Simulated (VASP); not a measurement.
Here is a VASP 6.6.1 calculation.

The input INCAR:

```
SYSTEM = In6NCl3
PREC = Accurate
ENCUT = 600
EDIFF = 1E-6
ISMEAR = -1
SIGMA = 0.1497
LREAL = .False.
LASPH = .True.
NELM = 120
ALGO = Normal
ISIF = 2
LWAVE = .False.
LCHARG = .False.
GGA = PE
NBANDS = 63
GGA_COMPAT = .False.
```

File KPOINTS:

```
regular mesh
0
Gamma
  3 3 3
  0 0 0
```

File POSCAR:

```
In6NCl3
1.0
    0.0000000000      4.9337650000      4.9337650000
    4.9337650000      0.0000000000      4.9337650000
    4.9337650000      4.9337650000      0.0000000000
Cl N In
3 1 6
Direct
    0.0000000000      0.0000000000      0.0000000000
    0.7500000000      0.7500000000      0.7500000000
    0.2500000000      0.2500000000      0.2500000000
    0.5000000000      0.5000000000      0.5000000000
    0.3176000000      0.6824000000      0.3176000000
    0.3176000000      0.6824000000      0.6824000000
    0.6824000000      0.3176000000      0.6824000000
    0.6824000000      0.3176000000      0.3176000000
    0.3176000000      0.3176000000      0.6824000000
    0.6824000000      0.6824000000      0.3176000000
```

Potentials or basis: VASP PAW PBE potentials, release 64 (Cl, N, In_d).

Launch:

```bash
$ cat potpaw_PBE.64/Cl/POTCAR potpaw_PBE.64/N/POTCAR potpaw_PBE.64/In_d/POTCAR > POTCAR
$ mpirun -np 1 vasp_std > vasp.out
```

Q: Predict the band gap on the k mesh.

A: Zero (bands 52 and 53 overlap by 0.15 eV).

Q: Estimate the pressure.

A: 45.3 GPa.

Forces in eV/Å, atoms in the order of the input:
```
Cl    0.000   0.000   0.000
Cl    0.000   0.000   0.000
Cl    0.000   0.000   0.000
N     0.000   0.000   0.000
In    0.000 -19.401   0.000
In   19.401   0.000   0.000
In    0.000  19.401   0.000
In  -19.401   0.000   0.000
In    0.000   0.000 -19.401
In    0.000   0.000  19.401
```

Caveat: the k points lie up to 0.37 Å⁻¹ apart; spin-orbit coupling is left out, which moves the levels of the heavy elements; forces of over 1 eV/Å act on the atoms, so gaps and moduli don't describe the material at rest.

The PBE single point behind this (10 atoms in its input) took 2.9 min on one MPI rank of Intel Xeon 8481C. The host was shared with other jobs.
